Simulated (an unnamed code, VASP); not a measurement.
## One calculation of Na2Fe2S3, two programs

Contents of POSCAR:

```
Na2Fe2S3
1.0
    3.5864868145      0.0000000000      0.0000000000
   -1.7932434072      3.1059886917      0.0000000000
    0.0000000000      0.0000000000     11.4526373360
Na Fe S
2 2 3
Direct
    0.3333333333      0.6666666667      0.6519696904
    0.6666666667      0.3333333333      0.3480303096
    0.0000000000      0.0000000000      0.9110669281
    0.0000000000      0.0000000000      0.0889330719
    0.3333333333      0.6666666667      0.1468607120
    0.6666666667      0.3333333333      0.8531392880
    0.0000000000      0.0000000000      0.5000000000
```

File INCAR.step1:

```
PREC = Accurate
ENCUT = 660
ISMEAR = 0
SIGMA = 0.1
LREAL = F
LASPH = T
NELM = 120
NBANDS = 33
GGA = PE
ALGO = Normal
EDIFF = 1E-5
LWAVE = T
LCHARG = F
GGA_COMPAT = F
```

The input INCAR.step2:

```
PREC = Accurate
ENCUT = 660
EDIFF = 1E-6
ISMEAR = 0
SIGMA = 0.1
LREAL = F
LASPH = T
NELM = 120
ALGO = Normal
ISIF = 2
LWAVE = F
LCHARG = T
METAGGA = R2SCAN
LMIXTAU = T
LELF = T
LVHAR = T
NBANDS = 33
ISTART = 1
GGA_COMPAT = F
```

File KPOINTS:

```
regular mesh
0
Gamma
  12 12 4
```

Input for the unnamed code:

```yaml
crystal:
  lattice:
    - [3.5864868145, 0.0, 0.0]
    - [-1.7932434072, 3.1059886917, 0.0]
    - [0.0, 0.0, 11.452637336]
  atoms:
    - { symbol: Na, position: [0.3333333333, 0.6666666667, 0.6519696904] }
    - { symbol: Na, position: [0.6666666667, 0.3333333333, 0.3480303096] }
    - { symbol: Fe, position: [0.0, 0.0, 0.9110669281] }
    - { symbol: Fe, position: [0.0, 0.0, 0.0889330719] }
    - { symbol: S, position: [0.3333333333, 0.6666666667, 0.146860712] }
    - { symbol: S, position: [0.6666666667, 0.3333333333, 0.853139288] }
    - { symbol: S, position: [0.0, 0.0, 0.5] }
basis:
  ecutwfc: 500
kpoints:
  mp_grid: { grid: [12, 12, 4] }
  band_path:
    path:
      - [[0.0, 0.0, 0.0], [0.5, 0.0, 0.0], [0.33333333, 0.33333333, 0.0], [0.0, 0.0, 0.0], [0.0, 0.0, 0.5], [0.5, 0.0, 0.5], [0.33333333, 0.33333333, 0.5], [0.0, 0.0, 0.5]]
      - [[0.5, 0.0, 0.5], [0.5, 0.0, 0.0]]
      - [[0.33333333, 0.33333333, 0.5], [0.33333333, 0.33333333, 0.0]]
    npoints: 14
hamiltonian:
  xc: r2scan
scf:
  occupations: { method: gaussian, width: 0.1 }
  n_extra_bands: 17
output:
  forces: true
  stress: true
  eigenvalues: true
  populations: true
  dos: { projected: true, de: 0.02, nscf_kmesh: { grid: [15, 15, 5] } }
  bader: true
  write_density: true
  write_potential: true
  elf: true
  volumetric_format: npy
```

Alike in both runs: task single point; functional r2SCAN; k mesh 12 × 12 × 4; occupations gaussian, width 0.1 eV; no spin polarisation.

```csv
,VASP,unnamed code
version,VASP 6.6.1,unnamed code
potentials or method,"VASP PAW PBE potentials, release 64 (Na_pv, Fe, S)","scalar-relativistic, plane waves, PAW"
plane-wave cutoff (eV),660,500
valence electrons in the cell,48,68
```

|  | VASP | unnamed code | unnamed code less VASP |
| --- | --- | --- | --- |
| gap on the k mesh at the Fermi level (eV) | none | none | - |
| pressure (GPa) | -1.9 | -1.8 | +0.09 |
| traceless stress, the component that is largest in VASP (GPa) | -0.43 | -0.40 | +0.026 |
| rms of the force components (eV/Å) | 0.115 | 0.115 | +0.0007 |

VASP's potentials were made for PBE, not for r2SCAN. Atom by atom the forces differ by 0.010 eV/Å (rms over components). A gap of «none» marks a metal or a gap that the smearing closes. With one functional, cell and mesh, what is left measures potentials, basis and numerics. VASP's potentials hold 48 valence electrons a cell and the unnamed code's 68, so a difference there can come from the potentials and not from the codes.

Run times:

|  | unnamed code | VASP |
| --- | --- | --- |
| wall time | 213 s | not given |
| run on | 1 thread | 1 core |
| processor | Arm Neoverse V1 | Intel Xeon 8259CL |
| launch command | `dft run input.yaml --threads 1 --pin off --max-ram 2560MiB --backend cpu --events-out ev --progress --plain --runs-dir out` | `mpirun -np 1 vasp_std > vasp.out` |

Each time is that of a single run on a shared host, so it is rough. A run may also have computed things that aren't shown. The unnamed code was a development build. These times show the scale of the cost.
